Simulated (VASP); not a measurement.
Here is a VASP 6.6.1 calculation.

File INCAR:

```
PREC = Accurate
ENCUT = 520
EDIFF = 1E-6
ISMEAR = -1
SIGMA = 0.01
LREAL = Auto
LASPH = True
NELM = 120
ALGO = Normal
ISIF = 2
LWAVE = False
LCHARG = True
GGA = PE
LELF = True
LVHAR = True
NELECT = 132.0
NBANDS = 88
GGA_COMPAT = False
```

The input KPOINTS:

```
regular mesh
0
Gamma
  1 1 1
```

The input POSCAR:

```
Si15SnC15
1.0
    6.1879230300      0.0000000600      0.0000000000
   -3.0939615600      5.3588985100      0.0000000000
    0.0000000000      0.0000000000     10.1287833600
Si Sn C
15 1 15
Direct
    0.3300053217      0.1687598633      0.9396853168
   -0.0119374315     -0.0180535233      0.7112322126
   -0.0058332275      0.0016523919      0.1831736285
    0.3341813842      0.6700457143      0.9408183255
    0.1382050999      0.8082209401      0.4346126127
    0.0071594417      0.4915911348      0.6958000531
   -0.0007783636      0.4994074799      0.1863678917
    0.8286402130      0.1645255921      0.9408313577
    0.6901906104      0.3600517821      0.4345705544
    0.4991981102     -0.0004704381      0.6866585801
    0.4873074647      0.0112664889      0.1844056619
    0.8369323336      0.6618317072      0.9471729880
    0.6353131432      0.8632333591      0.4164143758
    0.5170198576      0.5108728900      0.7111602395
    0.4970049477      0.5044756801      0.1831702717
    0.1968221424      0.3017685416      0.4467679719
    0.3299364239      0.1689834167      0.7440568854
    0.1673284010      0.3313358121      0.2312584756
   -0.0044208051     -0.0032196915     -0.0033585475
    0.3419823199      0.6694970940      0.7482312269
    0.1527330991      0.8312652278      0.2491003026
    0.0111108393      0.4873667591      0.5108000454
    0.0026161913      0.4960704135      0.0008500527
    0.8292319934      0.1567837026      0.7482584759
    0.6673390243      0.3458173273      0.2490823340
    0.4824371135      0.0159820103      0.4978997793
    0.4933473328      0.0053227301     -0.0029387537
    0.8438551957      0.6550879706      0.7662728804
    0.6517963551      0.8468197247      0.2390604986
    0.7761843346      0.7226563344      0.5066259014
    0.5019720756      0.5031541398     -0.0033592386
```

Potentials or basis: VASP PAW PBE potentials, release 64 (Si, Sn_d, C).

Launch:

```bash
$ cat potpaw_PBE.64/Si/POTCAR potpaw_PBE.64/Sn_d/POTCAR potpaw_PBE.64/C/POTCAR > POTCAR
$ mpirun -np 1 vasp_gam > vasp.out
```

Q: What does it give for the largest force?

A: 0.019 eV/Å.

Forces in eV/Å, atoms in the order of the input:
```
Si   0.004 -0.003  0.007
Si   0.003  0.002  0.009
Si   0.002  0.000  0.009
Si   0.003  0.001  0.002
Si   0.011  0.001  0.002
Si   0.002 -0.002  0.001
Si   0.004 -0.001  0.003
Si  -0.001 -0.005  0.004
Si   0.004 -0.011  0.002
Si   0.000  0.002  0.005
Si  -0.001 -0.001  0.005
Si  -0.003  0.001  0.000
Si   0.001 -0.002 -0.006
Si   0.001 -0.005  0.008
Si   0.001 -0.003  0.009
Sn  -0.011  0.006  0.005
C    0.001 -0.002 -0.012
C   -0.002  0.004 -0.002
C    0.006  0.002 -0.005
C   -0.012 -0.003 -0.004
C   -0.009  0.005 -0.016
C    0.012 -0.008  0.005
C   -0.015  0.009 -0.002
C   -0.003  0.010 -0.007
C   -0.005  0.009 -0.013
C   -0.002  0.003  0.004
C    0.004 -0.001 -0.005
C    0.008 -0.006 -0.006
C    0.000 -0.005 -0.012
C   -0.006  0.005  0.010
C    0.005 -0.002 -0.001
```

Caveat: the k points lie up to 1.17 Å⁻¹ apart; the cell carries a net charge on a neutralising background, which shifts energy and pressure.

Cost: the PBE single point behind this (31 atoms in its input) needed 1.9 min of wall time on one MPI rank of Intel Xeon 8259CL. The host was shared with other jobs.
